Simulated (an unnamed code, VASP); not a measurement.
Si3N4 in VASP and in the unnamed code

The input POSCAR:

```
Si3N4
1.0
    4.1307800000      0.0000000000      0.0000000000
    0.0000000000      4.1307800000      0.0000000000
    0.0000000000      0.0000000000      4.1307800000
Si N
3 4
Direct
    0.0000000000      0.0000000000      0.5000000000
    0.5000000000      0.0000000000      0.0000000000
    0.0000000000      0.5000000000      0.0000000000
    0.2395200000      0.2395200000      0.7604800000
    0.7604800000      0.7604800000      0.7604800000
    0.2395200000      0.7604800000      0.2395200000
    0.7604800000      0.2395200000      0.2395200000
```

INCAR.step1

```
SYSTEM = Si3N4
ALGO     = Normal         ! electronic algorithm
EDIFF    = 1E-4           ! SCF threshold, eV
ENCUT    = 600            ! plane-wave cutoff, eV
GGA      = PE             ! functional
ISMEAR   = -1             ! smearing method
LASPH    = .TRUE.         ! aspherical terms in the spheres
LCHARG   = .FALSE.        ! write CHGCAR
LREAL    = .FALSE.        ! projectors in reciprocal space
LWAVE    = .TRUE.         ! write WAVECAR
NELM     = 60             ! most SCF steps
PREC     = Accurate       ! precision mode
SIGMA    = 0.05           ! smearing width, eV
```

Contents of INCAR.step2:

```
SYSTEM = Si3N4
ALGO     = Normal         ! electronic algorithm
BPARAM   = 11.95        
CPARAM   = 0.0093       
EDIFF    = 1E-7           ! SCF threshold, eV
EDIFFG   = -0.01          ! ionic threshold
ENCUT    = 600            ! plane-wave cutoff, eV
IBRION   = 2              ! ionic algorithm
ISIF     = 3              ! what is computed and relaxed
ISMEAR   = -1             ! smearing method
ISTART   = 1            
IVDW_NL  = 2            
LASPH    = .TRUE.         ! aspherical terms in the spheres
LCHARG   = .FALSE.        ! write CHGCAR
LMIXTAU  = .TRUE.       
LREAL    = .FALSE.        ! projectors in reciprocal space
LUSE_VDW = .TRUE.       
LWAVE    = .FALSE.        ! write WAVECAR
METAGGA  = R2SCAN         ! meta-GGA
NELM     = 60             ! most SCF steps
NSW      = 60             ! ionic steps
PREC     = Accurate       ! precision mode
SIGMA    = 0.05           ! smearing width, eV
```

KPOINTS

```
k-points
0
G
  7 7 7
  0 0 0
```

File input.yaml:

```yaml
crystal:
  lattice:
    - [4.13078, 0.0, 0.0]
    - [0.0, 4.13078, 0.0]
    - [0.0, 0.0, 4.13078]
  atoms:
    - { symbol: Si, position: [0.0, 0.0, 0.5] }
    - { symbol: Si, position: [0.5, 0.0, 0.0] }
    - { symbol: Si, position: [0.0, 0.5, 0.0] }
    - { symbol: "N", position: [0.23952, 0.23952, 0.76048] }
    - { symbol: "N", position: [0.76048, 0.76048, 0.76048] }
    - { symbol: "N", position: [0.23952, 0.76048, 0.23952] }
    - { symbol: "N", position: [0.76048, 0.23952, 0.23952] }
hamiltonian:
  xc: r2scan
  pseudopotentials: { kind: paw }
  dispersion: rvv10
kpoints:
  mp_grid: { grid: [7, 7, 7] }
scf:
  occupations: { method: fermi_dirac, width: 0.05 }
output:
  forces: true
  stress: true
  eigenvalues: true
relax:
  f_tol: 0.01
  max_steps: 40
  cell: { stress_tol: 0.05 }
```

Alike in both runs: task relaxation of cell and atoms; functional r2SCAN; dispersion rVV10; k mesh 7 × 7 × 7; occupations fermi-dirac, width 0.05 eV; no spin polarisation.

```csv
,VASP,unnamed code
version,VASP 6.6.1,unnamed code
potentials or method,"VASP PAW PBE potentials, release 64 (Si, N)",unnamed-code PAW
plane-wave cutoff (eV),600,500
valence electrons in the cell,32,32
```

```csv
,VASP,unnamed code,unnamed code less VASP
"gap on the k mesh at the Fermi level, each at its own relaxed structure (eV)",3.29,3.29,+0.002
relaxed volume (Å³/atom),9.81,9.81,-0.004
relaxed length of the cell vector where the two differ most in proportion (Å),4.095,4.095,-0.0006
```

VASP's potentials were made for PBE, not for r2SCAN.

Noted on the unnamed code's run: odd divisions of the mesh miss points on the zone boundary, where band edges often lie, so the gap on the mesh can be too wide; the plane-wave basis is chosen anew once the cell has moved, so the energies of steps on either side of that aren't comparable.

Run times:

- unnamed code: 20 s of wall time on 4 threads of an AMD EPYC 7R43 (Zen 3), started by `dft run input.yaml --threads 4 --pin off --max-ram 11264MiB --backend cpu --events-out ev --progress --plain --runs-dir out`.

Each time is that of a single run on a host shared with other jobs, which can slow it. The unnamed code's time covers its whole relaxation, of 5 steps. The unnamed code was a development build. These times show the scale of the cost.
